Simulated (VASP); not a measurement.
**TePb: single point with LDA**

The system is TePb.

```
CELL_PARAMETERS angstrom
0.00000 3.18971 3.18971
3.18971 0.00000 3.18971
3.18971 3.18971 0.00000
ATOMIC_POSITIONS crystal
Te 0.00000 0.00000 0.00000
Pb 0.50000 0.50000 0.50000
```

```
Program                : VASP 6.6.1
Task                   : single point
Functional             : LDA
Potentials or basis    : VASP PAW LDA potentials, release 64 (Te, Pb_d)
Cutoff                 : 500 eV
k mesh                 : 10 × 10 × 10
Occupations            : gaussian, width 0.02 eV
Spin                   : no spin polarisation
Dipole correction      : no
Further INCAR settings : ALGO = Normal; EDIFF = 1e-06; NBANDS = 17
```

* Pressure: 0.1 GPa
* Band gap on the k mesh: 0.55 eV

Levels at points of the mesh, in eV from the valence-band top:
```csv
k point,band 8,band 9,band 10,band 11,band 12,band 13
"(0.00, 0.00, 0.00)",-1.50,-1.50,-1.50,4.02,4.02,4.02
"(0.50, 0.00, 0.00)",-1.00,-1.00,0.00,0.55,1.10,1.10
"(0.50, 0.50, 0.00)",-4.84,-3.04,-3.04,3.08,5.52,5.52
```

Wall time 37 s on 1 thread of Intel Xeon 8481C (shared host), peak memory 0.2 GiB.

Caveat: spin-orbit coupling is left out, which moves the levels of the heavy elements. A k mesh can miss the band edges.
